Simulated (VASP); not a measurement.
# Mg3CdS4 (P4/mmm) in VASP: further runs

Mg3CdS4 is run at these levels: PBE; tasks: single point.

All numbers are computed with VASP 6.6.1; they aren't measurements. Logs are shortened: lines on timing, memory, paths and dates and some standing lists are left out, and cuts for length are marked.

## Step 1: The cell of the first run

Symmetry: P4/mmm, No. 123, tetragonal system. The conventional cell has a = 3.752 Å, b = 3.752 Å, c = 10.632 Å, α = 90.00°, β = 90.00°, γ = 90.00°. Within 3.4 Å of Mg (site symmetry 4mm) lie 6 S at 2.61 to 2.70 Å. Mg (site symmetry 4/mmm) has 6 S at 2.59 to 2.65 Å within 3.4 Å. Within 3.5 Å of Cd (site symmetry 4/mmm) lie 6 S at 2.65 to 2.73 Å. Within 3.5 Å of S (site symmetry 4/mmm) lie 4 Cd at 2.65 Å and 2 Mg at 2.70 Å. Within 3.4 Å of S (site symmetry 4mm) lie 5 Mg at 2.59 to 2.65 Å and 1 Cd at 2.73 Å. S (site symmetry 4/mmm) has 6 Mg at 2.61 to 2.65 Å within 3.4 Å.

## Step 2: Single point, PBE

The input, INCAR:

```
ALGO = Normal
EDIFF = 1E-7
ENCUT = 520
GGA = PE
ISIF = 2
ISMEAR = 0
LASPH = True
LCHARG = False
LREAL = False
LWAVE = False
NBANDS = 31
NELM = 100
PREC = Accurate
SIGMA = 0.02
```

The input, KPOINTS:

```
k-points
0
Gamma
  8 8 4
```

The input, POSCAR:

```
Mg3CdS4
1.0
    3.7522800000      0.0000000000      0.0000000000
    0.0000000000      3.7522800000      0.0000000000
    0.0000000000      0.0000000000     10.6323821000
Mg Cd S
3 1 4
Direct
    0.0000000000      0.0000000000      0.7456080000
    0.0000000000      0.0000000000      0.2543920000
    0.5000000000      0.5000000000      0.5000000000
    0.5000000000      0.5000000000      0.0000000000
    0.0000000000      0.0000000000      0.0000000000
    0.5000000000      0.5000000000      0.2568390000
    0.0000000000      0.0000000000      0.5000000000
    0.5000000000      0.5000000000      0.7431610000
```

Potentials or basis: VASP PAW PBE potentials, release 64 (Mg, Cd, S).

Launch:

```
> cat potpaw_PBE.64/Mg/POTCAR potpaw_PBE.64/Cd/POTCAR potpaw_PBE.64/S/POTCAR > POTCAR
> mpirun -np 1 vasp_std > vasp.out
```

OUTCAR:

```text
EDIFF = 1E-7
   ENCUT = 520
   GGA = PE
   ISIF = 2
   ISMEAR = 0
   LASPH = True
   LREAL = False
   NELM = 100
   PREC = Accurate

 ion  position               nearest neighbor table
   1  0.000  0.000  0.746-   7 2.61   8 2.65   8 2.65   8 2.65   8 2.65   5 2.70
   2  0.000  0.000  0.254-   7 2.61   6 2.65   6 2.65   6 2.65   6 2.65   5 2.70
   3  0.500  0.500  0.500-   6 2.59   8 2.59   7 2.65   7 2.65   7 2.65   7 2.65
   4  0.500  0.500  0.000-   5 2.65   5 2.65   5 2.65   5 2.65   8 2.73   6 2.73
   5  0.000  0.000  0.000-   4 2.65   4 2.65   4 2.65   4 2.65   1 2.70   2 2.70
   6  0.500  0.500  0.257-   3 2.59   2 2.65   2 2.65   2 2.65   2 2.65   4 2.73
   7  0.000  0.000  0.500-   1 2.61   2 2.61   3 2.65   3 2.65   3 2.65   3 2.65
   8  0.500  0.500  0.743-   3 2.59   1 2.65   1 2.65   1 2.65   1 2.65   4 2.73

  LATTYP: Found a simple tetragonal cell.
 ALAT       =     3.7522800000
 C/A-ratio  =     2.8335790773

  Lattice vectors:

 A1 = (   3.7522800000,   0.0000000000,   0.0000000000)
 A2 = (   0.0000000000,   3.7522800000,   0.0000000000)
 A3 = (   0.0000000000,   0.0000000000,  10.6323821000)

Analysis of symmetry for initial positions (statically):
=====================================================================
 Subroutine PRICEL returns:
 Original cell was already a primitive cell.

 Routine SETGRP: Setting up the symmetry group for a
 simple tetragonal supercell.

 Subroutine GETGRP returns: Found 16 space group operations
 (whereof 16 operations were pure point group operations)
 out of a pool of 16 trial point group operations.

The static configuration has the point symmetry D_4h.

Analysis of symmetry for dynamics (positions and initial velocities):
=====================================================================
 Subroutine PRICEL returns:
 Original cell was already a primitive cell.

 Routine SETGRP: Setting up the symmetry group for a
 simple tetragonal supercell.

 Subroutine GETGRP returns: Found 16 space group operations
 (whereof 16 operations were pure point group operations)
 out of a pool of 16 trial point group operations.

The dynamic configuration has the point symmetry D_4h.

 Subroutine INISYM returns: Found 16 space group operations
 (whereof 16 operations are pure point group operations),
 and found     1 'primitive' translations

----------------------------------------------------------------------------------------

                                     Primitive cell

  volume of cell :     149.6997

  direct lattice vectors                    reciprocal lattice vectors
     3.752280000  0.000000000  0.000000000     0.266504632  0.000000000  0.000000000
     0.000000000  3.752280000  0.000000000     0.000000000  0.266504632  0.000000000
     0.000000000  0.000000000 10.632382100     0.000000000  0.000000000  0.094052301

  length of vectors
     3.752280000  3.752280000 10.632382100     0.266504632  0.266504632  0.094052301

  position of ions in fractional coordinates (direct lattice)
     0.000000000  0.000000000  0.745608000
     0.000000000  0.000000000  0.254392000
     0.500000000  0.500000000  0.500000000
     0.500000000  0.500000000  0.000000000
     0.000000000  0.000000000  0.000000000
     0.500000000  0.500000000  0.256839000
     0.000000000  0.000000000  0.500000000
     0.500000000  0.500000000  0.743161000

  ion indices of the primitive-cell ions
   primitive index   ion index
                 1           1
                 2           2
                 3           3
                 4           4
                 5           5
                 6           6
                 7           7
                 8           8

----------------------------------------------------------------------------------------

 KPOINTS: k-points

Automatic generation of k-mesh.
 Grid dimensions read from file:
 generate k-points for:    8    8    4

 Generating k-lattice:

  Cartesian coordinates                     Fractional coordinates (reciprocal lattice)
     0.033313079  0.000000000  0.000000000     0.125000000  0.000000000  0.000000000
     0.000000000  0.033313079  0.000000000     0.000000000  0.125000000  0.000000000
     0.000000000  0.000000000  0.023513075     0.000000000  0.000000000  0.250000000

  Length of vectors
     0.033313079  0.033313079  0.023513075

  Shift w.r.t. Gamma in fractional coordinates (k-lattice)
     0.000000000  0.000000000  0.000000000

 Subroutine IBZKPT returns following result:
 ===========================================

 Found     45 irreducible k-points:

 Following reciprocal coordinates:
            Coordinates               Weight
  0.000000  0.000000  0.000000      1.000000
  0.125000  0.000000  0.000000      4.000000
  0.250000  0.000000  0.000000      4.000000
  0.375000  0.000000  0.000000      4.000000
  0.500000  0.000000  0.000000      2.000000
  0.125000  0.125000  0.000000      4.000000
[... 16 lines left out ...]
  0.375000  0.125000  0.250000     16.000000
  0.500000  0.125000  0.250000      8.000000
 [... further k-points ...]
   k-points           NKPTS =     45   k-points in BZ     NKDIM =     45   number of bands    NBANDS=     31
   number of dos      NEDOS =    301   number of ions     NIONS =      8
   total plane-waves  NPLWV =  62720
   dimension x,y,z NGX =    28 NGY =   28 NGZ =   80
   dimension x,y,z NGXF=    56 NGYF=   56 NGZF=  160
   ions per type =               3   1   4
   NGX,Y,Z   is equivalent  to a cutoff of  12.41, 12.41, 12.51 a.u.
   NGXF,Y,Z  is equivalent  to a cutoff of  24.81, 24.81, 25.02 a.u.
 SYSTEM =  unknown system
   PREC   = accura    normal or accurate (medium, high low for compatibility)
   ISTART =      0    job   : 0-new  1-cont  2-samecut
   ICHARG =      2    charge: 1-file 2-atom 10-const
   ISPIN  =      1    spin polarized calculation?
   LNONCOLLINEAR =      F non collinear calculations
   LSORBIT =      F    spin-orbit coupling
   LASPH  =      T    aspherical Exc in radial PAW
   ENCUT  =  520.0 eV  38.22 Ry    6.18 a.u.   6.98  6.98 19.77*2*pi/ulx,y,z
   NELM   =    100;   NELMIN=  2; NELMDL= -5     # of ELM steps
   EDIFF  = 0.1E-06   stopping-criterion for ELM
   LREAL  =      F    real-space projection
   EDIFFG = 0.1E-05   stopping-criterion for IOM
   NSW    =      0    number of steps for IOM
   IBRION =     -1    ionic relax: 0-MD 1-quasi-New 2-CG
   NFREE  =      0    steps in history (QN), initial steepest desc. (CG)
   ISIF   =      2    stress and relaxation
   ISYM   =      2    0-nonsym 1-usesym 2-fastsym
   POTIM  = 0.5000    time-step for ionic-motion
   TEBEG  =    0.0;   TEEND  =   0.0 temperature during run
   PSTRESS=    0.0 pullay stress
   NELECT =      42.0000    total number of electrons
   NUPDOWN=      -1.0000    fix difference up-down
   EMIN   =  10.00;   EMAX   =-10.00  energy-range for DOS
   EFERMI =   0.00;   METHOD = LEGACY
   ISMEAR =     0;   SIGMA  =   0.02  broadening in eV -4-tet -1-fermi 0-gaus
   EFERMI_NEDOS =   21; number of points for ismear=-14 and -15
   IALGO  =     38    algorithm
   IMIX   =      4    mixing-type and parameters
     AMIX     =   0.40;   BMIX     =  1.00
     AMIX_MAG =   1.60;   BMIX_MAG =  1.00
  volume/ion in A,a.u.               =      18.71       126.28
  Fermi-wavevector in a.u.,A,eV,Ry     =   1.071727  2.025271 15.627640  1.148599
  Thomas-Fermi vector in A             =   2.207476
   LORBIT       =      0    0 simple, 1 ext, 2 COOP (PROOUT), +10 PAW based schemes
   GGA     = PE    functional components
   LHFCALC =     F    Hartree Fock is set to
   AEXX    =    0.0000 exact exchange contribution
   IVDW    =     0    specifies the selected vdW correction
   LEPSILON=     F    determine dielectric tensor
   LRPA    =     F    only Hartree local field effects (RPA)
 non-spin polarized calculation
 Gauss-broadening in eV      SIGMA  =   0.02
  energy-cutoff  :      520.00
  volume of cell :      149.70
 maximum number of plane-waves:      4068
 NGX is ok and might be reduce to    28

 number of electron      41.9999996 magnetization

 Free energy of the ion-electron system (eV)
  ---------------------------------------------------
  ext. energy  EPLUGINS =         0.00000000
  ---------------------------------------------------
  free energy    TOTEN  =       -31.22867549 eV

  energy without entropy =      -31.22867549  energy(sigma->0) =      -31.22867549

 E-fermi :   3.8020     XC(G=0):  -9.7933

 val. band max:        3.6876479698   @ k =   0.5000   0.0000   0.0000
 cond. band min:       4.7269356915   @ k =   0.5000   0.5000   0.0000
 fundamental gap:      1.0392877217
 Fermi energy:         3.8020392539

 k-point     1 :       0.0000    0.0000    0.0000
  band No.  band energies     occupation
      1      -9.2997      2.00000
      2      -8.7438      2.00000
      3      -8.5152      2.00000
      4      -7.8140      2.00000
      5      -4.2069      2.00000
      6      -4.0328      2.00000
[... 23 lines left out ...]
     30      10.9747      0.00000
     31      11.5624      0.00000

 k-point     2 :       0.1250    0.0000    0.0000
  band No.  band energies     occupation
      1      -9.2010      2.00000
      2      -8.6658      2.00000
      3      -8.4510      2.00000
      4      -7.7961      2.00000
      5      -4.1906      2.00000
      6      -4.0961      2.00000
[... 23 lines left out ...]
     30      10.6637      0.00000
     31      11.1436      0.00000

 k-point     3 :       0.2500    0.0000    0.0000
  band No.  band energies     occupation
      1      -8.9261      2.00000
      2      -8.4607      2.00000
      3      -8.2854      2.00000
      4      -7.7773      2.00000
      5      -4.2391      2.00000
      6      -4.1973      2.00000
[... 23 lines left out ...]
     30      11.1441      0.00000
     31      11.2237      0.00000

 k-point     4 :       0.3750    0.0000    0.0000
  band No.  band energies     occupation
      1      -8.5467      2.00000
      2      -8.2278      2.00000
      3      -8.1017      2.00000
      4      -7.8422      2.00000
      5      -4.3702      2.00000
      6      -4.3259      2.00000
[... 23 lines left out ...]
     30      10.3064      0.00000
     31      10.6210      0.00000

 k-point     5 :       0.5000    0.0000    0.0000
  band No.  band energies     occupation
      1      -8.2565      2.00000
      2      -8.1548      2.00000
      3      -8.0191      2.00000
      4      -7.9611      2.00000
      5      -4.4216      2.00000
      6      -4.4182      2.00000
[... 23 lines left out ...]
     30      10.0072      0.00000
     31      10.3360      0.00000
[... 542 lines left out ...]
     30      10.6537      0.00000
     31      10.6768      0.00000

 k-point    22 :       0.2500    0.1250    0.2500
  band No.  band energies     occupation
      1      -8.8214      2.00000
      2      -8.5034      2.00000
      3      -8.1581      2.00000
      4      -7.7576      2.00000
      5      -4.3070      2.00000
      6      -4.1235      2.00000
[... 23 lines left out ...]
     30      10.4916      0.00000
     31      10.7207      0.00000

 k-point    23 :       0.3750    0.1250    0.2500
  band No.  band energies     occupation
      1      -8.4875      2.00000
      2      -8.2323      2.00000
      3      -8.0486      2.00000
      4      -7.7946      2.00000
      5      -4.3762      2.00000
      6      -4.1721      2.00000
[... 23 lines left out ...]
     30      10.5376      0.00000
     31      10.6282      0.00000

 k-point    24 :       0.5000    0.1250    0.2500
  band No.  band energies     occupation
      1      -8.2748      2.00000
      2      -8.0912      2.00000
      3      -7.9857      2.00000
      4      -7.9126      2.00000
      5      -4.3410      2.00000
      6      -4.2838      2.00000
[... 23 lines left out ...]
     30      10.4570      0.00000
     31      10.5278      0.00000

 [... further k-points ...]

------------------------ aborting loop because EDIFF is reached ----------------------------------------

  FORCE on cell =-STRESS in cart. coord.  units (eV):
  Direction    XX          YY          ZZ          XY          YZ          ZX
  --------------------------------------------------------------------------------------
  -------------------------------------------------------------------------------------
  Total       -0.0474153     -0.0474153     -0.0891258      0.0000000      0.0000000     -0.0000000
  in kB       -0.5074672     -0.5074672     -0.9538782      0.0000000      0.0000000     -0.0000000
  external PRESSURE =      -0.6562709 kB  Pullay stress =       0.0000000 kB

 VOLUME and BASIS-vectors are now :
 -----------------------------------------------------------------------------
  energy-cutoff  :      520.00
  volume of cell :      149.70
      direct lattice vectors                 reciprocal lattice vectors
     3.752280000  0.000000000  0.000000000     0.266504632  0.000000000  0.000000000
     0.000000000  3.752280000  0.000000000     0.000000000  0.266504632  0.000000000
     0.000000000  0.000000000 10.632382100     0.000000000  0.000000000  0.094052301

 POSITION                                       TOTAL-FORCE (eV/Angst)
 -----------------------------------------------------------------------------------
      0.00000      0.00000      7.92759         0.000000      0.000000     -0.005504
      0.00000      0.00000      2.70479         0.000000      0.000000      0.005504
      1.87614      1.87614      5.31619         0.000000      0.000000      0.000000
      1.87614      1.87614      0.00000         0.000000      0.000000      0.000000
      0.00000      0.00000      0.00000         0.000000      0.000000      0.000000
      1.87614      1.87614      2.73081         0.000000     -0.000000      0.025465
      0.00000      0.00000      5.31619         0.000000      0.000000      0.000000
      1.87614      1.87614      7.90157        -0.000000      0.000000     -0.025465
 -----------------------------------------------------------------------------------
    total drift:                                0.000000      0.000000     -0.000000

  FREE ENERGIE OF THE ION-ELECTRON SYSTEM (eV)
  ---------------------------------------------------
  free  energy   TOTEN  =       -31.2286754888 eV

  energy  without entropy=      -31.2286754888  energy(sigma->0) =      -31.22867549
```

Wall time 87 s (1 thread of AMD EPYC 9R45 (Zen 5), shared host); peak memory 0.32 GiB.

What came out:

- Free energy: -31.2287 eV
- Pressure: -0.1 GPa
- Largest force: 0.025 eV/Å
- Band gap on the k mesh: 1.04 eV (least direct gap 1.85 eV)

Forces in eV/Å, atoms in the order of the input:
```
Mg   0.000  0.000 -0.006
Mg   0.000  0.000  0.006
Mg   0.000  0.000  0.000
Cd   0.000  0.000  0.000
S    0.000  0.000  0.000
S    0.000  0.000  0.025
S    0.000  0.000  0.000
S    0.000  0.000 -0.025
```

A k mesh can miss the band edges.

## Step 3: Single point, PBE

The input, INCAR:

```
SYSTEM = Mg3CdS4
PREC = Accurate
ENCUT = 520
EDIFF = 1E-6
ISMEAR = 0
SIGMA = 0.02
LREAL = .False.
LASPH = .True.
NELM = 100
ALGO = Normal
ISIF = 2
LWAVE = .False.
LCHARG = .True.
GGA = PE
LELF = .True.
LVHAR = .True.
NBANDS = 31
```

The input, KPOINTS:

```
regular mesh
0
Gamma
  8 8 4
  0 0 0
```

POSCAR is that of step 2.

Potentials or basis: VASP PAW PBE potentials, release 64 (Mg, Cd, S).

Launch:

```
> cat potpaw_PBE.64/Mg/POTCAR potpaw_PBE.64/Cd/POTCAR potpaw_PBE.64/S/POTCAR > POTCAR
> mpirun -np 1 vasp_std > vasp.out
```

It took 78 s on 1 thread of AMD EPYC 9R45 (Zen 5), shared host; peak memory 0.32 GiB.

It converged, with:

```
Free energy            : -31.2287 eV
Pressure               : -0.1 GPa
Largest force          : 0.026 eV/Å
Band gap on the k mesh : 1.04 eV (least direct gap 1.85 eV)
```

Forces in eV/Å, atoms in the order of the input:
```
Mg   0.000  0.000 -0.005
Mg   0.000  0.000  0.005
Mg   0.000  0.000  0.000
Cd   0.000  0.000  0.000
S    0.000  0.000  0.000
S    0.000  0.000  0.026
S    0.000  0.000  0.000
S    0.000  0.000 -0.026
```

Levels at points of the mesh, in eV from the valence-band top:
| k point | band 18 | band 19 | band 20 | band 21 | band 22 | band 23 | band 24 | band 25 |
| --- | --- | --- | --- | --- | --- | --- | --- | --- |
| (0.00, 0.00, 0.00) | -1.33 | -0.56 | -0.52 | -0.52 | 1.32 | 2.56 | 4.13 | 4.22 |
| (0.50, 0.00, 0.00) | -0.98 | -0.97 | -0.50 | 0.00 | 3.82 | 3.88 | 4.94 | 4.99 |
| (0.50, 0.50, 0.00) | -2.13 | -2.09 | -2.09 | -2.09 | 1.04 | 2.14 | 4.42 | 4.48 |
| (0.00, 0.00, 0.50) | -1.00 | -1.00 | -0.66 | -0.66 | 1.70 | 2.80 | 3.62 | 4.01 |
| (0.50, 0.00, 0.50) | -1.05 | -1.00 | -0.97 | 0.00 | 4.38 | 4.61 | 4.74 | 4.83 |
| (0.50, 0.50, 0.50) | -2.46 | -2.42 | -2.38 | -2.38 | 1.67 | 3.10 | 3.12 | 3.34 |

A k mesh can miss the band edges.

## Step 4: Single point, PBE (19.27 Å³/atom)

This run uses another cell than the first one, of 19.27 Å³/atom.

The input, INCAR:

```
  PREC = Accurate
  ENCUT = 520
  EDIFF = 1E-6
  ISMEAR = 0
  SIGMA = 0.02
  LREAL = F
  LASPH = T
  NELM = 100
  ALGO = Normal
  ISIF = 2
  LWAVE = F
  LCHARG = T
  GGA = PE
  LELF = T
  LVHAR = T
  NBANDS = 31
```

The input, KPOINTS:

```
Automatic mesh
0
Gamma
  8 8 4
```

The input, POSCAR:

```
Mg3CdS4
1.0
    3.7891264264      0.0000000000      0.0000000000
    0.0000000000      3.7891264264      0.0000000000
    0.0000000000      0.0000000000     10.7394016559
Mg Cd S
3 1 4
Direct
    0.0000000000      0.0000000000      0.7453353043
    0.0000000000      0.0000000000      0.2546646957
    0.5000000000      0.5000000000      0.5000000000
    0.5000000000      0.5000000000      0.0000000000
    0.0000000000      0.0000000000      0.0000000000
    0.5000000000      0.5000000000      0.2568256978
    0.0000000000      0.0000000000      0.5000000000
    0.5000000000      0.5000000000      0.7431743022
```

Launch:

```
> cat potpaw_PBE.64/Mg/POTCAR potpaw_PBE.64/Cd/POTCAR potpaw_PBE.64/S/POTCAR > POTCAR
> mpirun -np 1 vasp_std > vasp.out
```

Run time: 83 s. Hardware: 1 thread of AMD EPYC 9R45 (Zen 5), shared host; peak memory 0.33 GiB.

Results (log left out):

| Property | Result |
| --- | --- |
| Free energy | -31.1982 eV |
| Pressure | -2.1 GPa |
| Largest force | 0.029 eV/Å |
| Band gap on the k mesh | 1.02 eV (least direct gap 1.76 eV) |

Forces on the atoms (eV/Å):
```
Mg   0.000  0.000 -0.009
Mg   0.000  0.000  0.009
Mg   0.000  0.000  0.000
Cd   0.000  0.000  0.000
S    0.000  0.000  0.000
S    0.000  0.000  0.029
S    0.000  0.000  0.000
S    0.000  0.000 -0.029
```

Levels at points of the mesh, in eV from the valence-band top:
| k point | band 19 | band 20 | band 21 | band 22 | band 23 | band 24 |
| --- | --- | --- | --- | --- | --- | --- |
| (0.00, 0.00, 0.00) | -0.51 | -0.48 | -0.48 | 1.28 | 2.42 | 4.03 |
| (0.50, 0.00, 0.00) | -0.91 | -0.47 | 0.00 | 3.82 | 3.88 | 4.94 |
| (0.50, 0.50, 0.00) | -1.99 | -1.99 | -1.99 | 1.02 | 2.11 | 4.32 |
| (0.00, 0.00, 0.50) | -0.93 | -0.61 | -0.61 | 1.66 | 2.76 | 3.47 |
| (0.50, 0.00, 0.50) | -0.94 | -0.91 | 0.00 | 4.37 | 4.60 | 4.72 |
| (0.50, 0.50, 0.50) | -2.32 | -2.27 | -2.27 | 1.63 | 3.05 | 3.08 |

(Part 1 of 2 ends here.)
